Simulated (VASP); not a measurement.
Set up this calculation in VASP 6.6.1, as the native input.

* Task: single point
* Functional: r2SCAN
* Potentials or basis: VASP PAW PBE potentials, release 64 (Nb_sv)
* Cutoff: 550 eV
* k mesh: 18 × 18 × 18
* Occupations: gaussian, width 0.1 eV
* Spin: no spin polarisation
* Dipole correction: no
* Further INCAR settings: ALGO = Normal; EDIFF = 1e-06; NBANDS = 12

Nb:

```xyz
1
Lattice="0.0000 2.1150 2.1150 2.1150 0.0000 2.1150 2.1150 2.1150 0.0000" Properties=species:S:1:pos:R:3 pbc="T T T"
Nb    0.0000    0.0000    0.0000
```

This isn't the form of Nb at room conditions, which is bcc.

The input as run:

POSCAR

```
Nb
1.0
    0.0000000000      2.1150000000      2.1150000000
    2.1150000000      0.0000000000      2.1150000000
    2.1150000000      2.1150000000      0.0000000000
Nb
1
Direct
    0.0000000000      0.0000000000      0.0000000000
```

INCAR.step1

```
SYSTEM = Nb
PREC = Accurate
ENCUT = 550
ISMEAR = 0
SIGMA = 0.1
LREAL = .FALSE.
LASPH = .TRUE.
NELM = 120
NBANDS = 12
GGA = PE
ALGO = Normal
EDIFF = 1E-5
LWAVE = .TRUE.
LCHARG = .FALSE.
GGA_COMPAT = .FALSE.
```

INCAR.step2

```
SYSTEM = Nb
PREC = Accurate
ENCUT = 550
EDIFF = 1E-6
ISMEAR = 0
SIGMA = 0.1
LREAL = .FALSE.
LASPH = .TRUE.
NELM = 120
ALGO = Normal
ISIF = 2
LWAVE = .FALSE.
LCHARG = .FALSE.
METAGGA = R2SCAN
LMIXTAU = .TRUE.
NBANDS = 12
ISTART = 1
GGA_COMPAT = .FALSE.
```

KPOINTS

```
regular mesh
0
G
  18 18 18
  0 0 0
```

Potentials or basis: VASP PAW PBE potentials, release 64 (Nb_sv).

Launch:

```sh
$ cat potpaw_PBE.64/Nb_sv/POTCAR > POTCAR
$ cp INCAR.step1 INCAR
$ mpirun -np 1 vasp_std > vasp.out
$ cp INCAR.step2 INCAR
$ mpirun -np 1 vasp_std > vasp.out
```

It gave:

```yaml
Pressure: -2.1 GPa
Band_gap_on_the_k_mesh: zero (an odd number of electrons rules out a gap without spin polarisation)
```

Caveat: the PAW data sets were made with another functional, which shifts forces and pressure a little.

It took 73 s on 1 thread of Intel(R) Xeon(R) Processor (Emerald Rapids), with other jobs on the host, peak memory 0.18 GiB.
